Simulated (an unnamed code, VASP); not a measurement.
## Two plane-wave programs on Al2O3

```
Al O
1.0
     3.04489    0.00000    0.00000
    -1.52244    2.63695    0.00000
     0.00000    0.00000    8.37803
Al O
2 3
Direct
  0.00000 0.00000 0.14999
  0.00000 0.00000 0.85001
  0.33333 0.66667 0.22232
  0.66667 0.33333 0.00000
  0.33333 0.66667 0.77768
```

Alike in both runs: task single point; functional r2SCAN; k mesh 12 × 12 × 4; occupations gaussian, width 0.05 eV; no spin polarisation.

|  | VASP | unnamed code |
| --- | --- | --- |
| version | VASP 6.6.1 | unnamed code |
| potentials or method | VASP PAW PBE potentials, release 64 (Al, O) | scalar-relativistic, plane waves, PAW |
| plane-wave cutoff (eV) | 520 | 500 |
| valence electrons in the cell | 24 | 24 |

The unnamed code gave:

| Quantity | Value |
| --- | --- |
| gap on the k mesh at the Fermi level (eV) | 3.77 |
| least direct gap on the mesh (eV) | 4.02 |
| pressure (GPa) | -11.0 |
| traceless stress, the component that is largest in VASP (GPa) | 26.24 |
| rms of the force components (eV/Å) | 0.955 |

Problem. What did VASP give for the same quantities?

Solution. gap on the k mesh at the Fermi level (eV): 3.73; least direct gap on the mesh (eV): 3.99; pressure (GPa): -11.2; traceless stress, the component that is largest in VASP (GPa): 26.08; rms of the force components (eV/Å): 0.958.

VASP's potentials were made for PBE, not for r2SCAN. Atom by atom the forces differ by 0.013 eV/Å (rms over components).

Time and hardware:

- unnamed code: 17 s of wall time on 1 thread of a virtual AMD Turin (Zen 5), started by `dft run input.yaml --threads 1 --pin off --max-ram 2560MiB --backend cpu --events-out ev --progress --plain --runs-dir out`.

Each time is that of a single run on a shared host, so it is rough. A run may also have computed things that aren't shown. The unnamed code was a development build. These times show the scale of the cost.
